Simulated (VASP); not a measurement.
A run of VASP 6.6.1 is set up as follows.

The input INCAR:

```
  PREC = Accurate
  ENCUT = 520
  EDIFF = 1E-7
  ISMEAR = 0
  SIGMA = 0.1
  LREAL = F
  LASPH = T
  NELM = 60
  ALGO = Normal
  ISIF = 2
  LWAVE = F
  LCHARG = F
  GGA = PE
  NBANDS = 16
```

Contents of KPOINTS:

```
regular mesh
0
Gamma
  6 6 6
```

Contents of POSCAR:

```
AlH8
1.0
   -3.5241563481      3.5241563481      1.7204596004
    3.5241563481     -3.5241563481      1.7204596004
    3.5241563481      3.5241563481     -1.7204596004
Al H
1 8
Direct
    0.0000000000      0.0000000000      0.0000000000
    0.3973368332      0.3973368332      0.7946736663
    0.6026631668      0.6026631668      0.2053263337
    0.6026631668      0.3973368332      0.0000000000
    0.0000000000      0.5519986880      0.5519986880
    0.4480013120      0.0000000000      0.4480013120
    0.5519986880      0.0000000000      0.5519986880
    0.0000000000      0.4480013120      0.4480013120
    0.3973368332      0.6026631668      0.0000000000
```

Potentials or basis: VASP PAW PBE potentials, release 64 (Al, H).

Launch:

```console
$ cat potpaw_PBE.64/Al/POTCAR potpaw_PBE.64/H/POTCAR > POTCAR
$ mpirun -np 1 vasp_std > vasp.out
```

Question: What does it give for the band gap on the k mesh?

Answer: Zero (an odd number of electrons rules out a gap without spin polarisation).

Question: Predict the pressure.

Answer: 0.1 GPa.

Question: What does it give for the largest force?

Answer: 0.012 eV/Å.

Forces in eV/Å, atoms in the order of the input:
```
Al   0.000  0.000  0.000
H   -0.005 -0.005  0.000
H    0.005  0.005  0.000
H   -0.005  0.005  0.000
H   -0.012  0.000  0.000
H    0.000  0.012  0.000
H    0.000 -0.012  0.000
H    0.012  0.000  0.000
H    0.005 -0.005  0.000
```

Caveat: an odd number of electrons without spin polarisation forces a metal; a magnetic or distorted state may lie lower.

Cost: the PBE single point behind this (9 atoms in its input) took 60 s on one MPI rank of Intel Xeon Platinum 8559C (Emerald Rapids). The host was shared with other jobs.
